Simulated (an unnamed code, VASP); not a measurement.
**One calculation of CsCl, two programs**

```
Cs Cl
1.0
     4.20293    0.00000    0.00000
     0.00000    4.20293    0.00000
     0.00000    0.00000    4.20293
Cs Cl
1 1
Direct
  0.00000 0.00000 0.00000
  0.50000 0.50000 0.50000
```

Alike in both runs: functional PBE; k mesh 6 × 6 × 6; occupations gaussian, width 0.02 eV; no spin polarisation.

The unnamed code relaxed the structure, and its values are those at the end. VASP's run is a single point on that final structure, the one shown.

|  | VASP | unnamed code |
| --- | --- | --- |
| version | VASP 6.6.1 | unnamed code |
| potentials or method | VASP PAW PBE potentials, release 64 (Cs_sv, Cl) | scalar-relativistic, plane waves, PAW |
| plane-wave cutoff (eV) | 500 | 420 |
| valence electrons in the cell | 16 | 16 |

The unnamed code gave:

| Property | Result |
| --- | --- |
| gap on the k mesh at the Fermi level (eV) | 5.02 |
| least direct gap on the mesh (eV) | 5.02 |
| pressure (GPa) | 0.0 |

Task: Estimate VASP's values.

Result: gap on the k mesh at the Fermi level (eV): 5.01; least direct gap on the mesh (eV): 5.01; pressure (GPa): 0.0.

Neither program's run includes spin-orbit coupling.

Time and hardware:

- unnamed code: 1.8 s of wall time on 4 threads (processor not recorded), started by `dft run input.yaml --threads 4 --pin off --max-ram 6144MiB --backend cpu --events-out ev --progress --plain --runs-dir out`.

Each run was timed once on a shared host, so it is rough. The unnamed code's time covers its whole relaxation, of 4 steps. The unnamed code was a development build.
